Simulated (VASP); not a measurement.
A run of VASP 6.6.1 is set up as follows.

File INCAR:

```
ALGO = Normal
EDIFF = 1E-6
ENCUT = 600
GGA = PE
GGA_COMPAT = F
ISIF = 2
ISMEAR = 0
LASPH = T
LCHARG = F
LREAL = F
LWAVE = F
NBANDS = 31
NELM = 120
PREC = Accurate
SIGMA = 0.1
```

Contents of KPOINTS:

```
k-points
0
Gamma
  6 6 14
```

Contents of POSCAR:

```
CoSi3
1.0
    7.4520848960      0.0000000000      0.0000000000
   -3.7260424480      6.4536948311      0.0000000000
    0.0000000000      0.0000000000      2.6026633917
Co Si
2 6
Direct
    0.3333333333      0.6666666667      0.0000000000
    0.6666666667      0.3333333333      0.0000000000
    0.8138728241      0.1861271759      0.5000000000
    0.8138728241      0.6277456483      0.5000000000
    0.3722543517      0.1861271759      0.5000000000
    0.1861271759      0.8138728241      0.5000000000
    0.1861271759      0.3722543517      0.5000000000
    0.6277456483      0.8138728241      0.5000000000
```

Potentials or basis: VASP PAW PBE potentials, release 64 (Co, Si).

The run is started by

```console
$ cat potpaw_PBE.64/Co/POTCAR potpaw_PBE.64/Si/POTCAR > POTCAR
$ mpirun -np 1 vasp_std > vasp.out
```

Problem. What does it give for the band gap on the k mesh?

Solution. Zero (bands 21 and 22 overlap by 1.83 eV).

Problem. Estimate the pressure.

Solution. -0.1 GPa.

Problem. Predict the largest force.

Solution. 0.004 eV/Å.

Forces on the atoms (eV/Å):
```
Co   0.000  0.000  0.000
Co   0.000  0.000  0.000
Si   0.003 -0.002  0.000
Si   0.000  0.004  0.000
Si  -0.003 -0.002  0.000
Si  -0.003  0.002  0.000
Si   0.000 -0.004  0.000
Si   0.003  0.002  0.000
```

Caveat: the run has no spin polarisation. Spin polarisation is off, so any magnetic state and its effect on volume and gap are missing.

The PBE single point behind this (8 atoms in its input) took 2.5 min on one MPI rank of Intel Xeon 6975P-C (Granite Rapids). The host was shared with other jobs.
